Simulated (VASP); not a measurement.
TaSe2, 3 atoms in the cell. The cell holds a slab with vacuum, 3 atoms: a = 3.471 Å, b = 3.471 Å, c = 26.704 Å, α = 90.00°, β = 90.00°, γ = 120.00°. 

| Property | Result |
| --- | --- |
| Program | VASP 6.6.1 |
| Task | single point |
| Functional | PBE |
| Potentials or basis | VASP PAW PBE potentials, release 64 (Se, Ta_pv) |
| Cutoff | 400 eV |
| k mesh | 12 × 12 × 1 |
| Occupations | gaussian, width 0.05 eV |
| Spin | no spin polarisation |
| Dipole correction | yes |
| Further INCAR settings | ALGO = Normal; EDIFF = 1e-06; NBANDS = 18; NELMDL = -8 |

Potentials or basis: VASP PAW PBE potentials, release 64 (Se, Ta_pv).

Run with:

```console
$ cat potpaw_PBE.64/Se/POTCAR potpaw_PBE.64/Ta_pv/POTCAR > POTCAR
$ mpirun -np 1 vasp_std > vasp.out
```

Hardware: 1 thread of Intel(R) Xeon(R) Platinum 8259CL CPU @ 2.50GHz (Skylake/Cascade Lake) (shared host).

How long does it take, and how much memory?

Run time: 2.1 min on 1 thread of Intel(R) Xeon(R) Platinum 8259CL CPU @ 2.50GHz (Skylake/Cascade Lake) (shared host), peak memory 0.33 GiB. Counts: scf iterations 25, k points 19.
